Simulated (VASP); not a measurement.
Wanted: the native input for a VASP 6.6.1 run.

* Task: single point
* Functional: PBE
* Potentials or basis: VASP PAW PBE potentials, release 64 (Sr_sv, Mn_pv, O)
* Cutoff: 520 eV
* k mesh: 5 × 5 × 5, shifted
* Occupations: fermi-dirac, width 0.1 eV
* Spin: no spin polarisation
* Dipole correction: no
* k mesh for the DOS: 8 × 8 × 8
* Occupations for the DOS: tetrahedron
* Further INCAR settings: ALGO = Normal; EDIFF = 1e-06

Crystal: SrMnO2.

```
CELL_PARAMETERS angstrom
3.92549 -0.05271 0.04699
-0.05271 3.62539 -0.04098
0.04699 -0.04098 3.83009
ATOMIC_POSITIONS crystal
Sr 0.04725 0.97950 0.96188
Mn 0.47534 0.52861 0.44955
O 0.93513 0.43710 0.51184
O 0.50441 0.46967 0.97808
```

The input as run:

POSCAR

```
SrMnO2
1.0
    3.9254900000     -0.0527060000      0.0469880000
   -0.0527060000      3.6253900000     -0.0409810000
    0.0469880000     -0.0409810000      3.8300900000
Sr Mn O
1 1 2
Direct
    0.0472520000      0.9794990000      0.9618750000
    0.4753370000      0.5286070000      0.4495480000
    0.9351330000      0.4370970000      0.5118380000
    0.5044140000      0.4696700000      0.9780850000
```

INCAR.step1

```
SYSTEM = SrMnO2
PREC     = Accurate       ! precision mode
ENCUT    = 520            ! plane-wave cutoff, eV
EDIFF    = 1E-6           ! SCF threshold, eV
ISMEAR   = -1             ! smearing method
SIGMA    = 0.1            ! smearing width, eV
LREAL    = .False.        ! projectors in reciprocal space
LASPH    = .True.         ! aspherical terms in the spheres
NELM     = 120            ! most SCF steps
ALGO     = Normal         ! electronic algorithm
ISIF     = 2              ! what is computed and relaxed
LWAVE    = .False.        ! write WAVECAR
LCHARG   = .True.         ! write CHGCAR
LMAXMIX  = 4              ! l up to which the mixer works
GGA      = PE             ! functional
NBANDS   = 26             ! bands
GGA_COMPAT= .False.      
NEDOS    = 2001           ! points of the DOS
LORBIT   = 11             ! projections on sites
```

KPOINTS.step1

```
Automatic mesh
0
Gamma
  5 5 5
  0.5 0 0
```

INCAR.step2

```
SYSTEM = SrMnO2
PREC     = Accurate       ! precision mode
ENCUT    = 520            ! plane-wave cutoff, eV
EDIFF    = 1E-6           ! SCF threshold, eV
ISMEAR   = -5             ! smearing method
SIGMA    = 0.1            ! smearing width, eV
LREAL    = .False.        ! projectors in reciprocal space
LASPH    = .True.         ! aspherical terms in the spheres
NELM     = 120            ! most SCF steps
ALGO     = Normal         ! electronic algorithm
ISIF     = 2              ! what is computed and relaxed
LWAVE    = .False.        ! write WAVECAR
LCHARG   = .False.        ! write CHGCAR
LMAXMIX  = 4              ! l up to which the mixer works
GGA      = PE             ! functional
LORBIT   = 11             ! projections on sites
NEDOS    = 1001           ! points of the DOS
ICHARG   = 11             ! starting density
GGA_COMPAT= .False.
```

KPOINTS.step2

```
regular mesh
0
Gamma
  8 8 8
  0 0 0
```

Potentials or basis: VASP PAW PBE potentials, release 64 (Sr_sv, Mn_pv, O).

Run with:

```console
$ cat potpaw_PBE.64/Sr_sv/POTCAR potpaw_PBE.64/Mn_pv/POTCAR potpaw_PBE.64/O/POTCAR > POTCAR
$ cp INCAR.step1 INCAR
$ cp KPOINTS.step1 KPOINTS
$ mpirun -np 1 vasp_std > vasp.out
$ cp INCAR.step2 INCAR
$ cp KPOINTS.step2 KPOINTS
$ mpirun -np 1 vasp_std > vasp.out
```

It gave:

| Quantity | Value |
| --- | --- |
| Valence electrons inside the program's atomic spheres | Sr 8.09; Mn 11.72; O 4.98, 4.99 |

Caveat: an odd number of electrons without spin polarisation forces a metal; a magnetic or distorted state may lie lower; the run has no spin polarisation.

Wall time 4 min on 1 thread of Intel Xeon 8481C (shared host), peak memory 0.41 GiB.
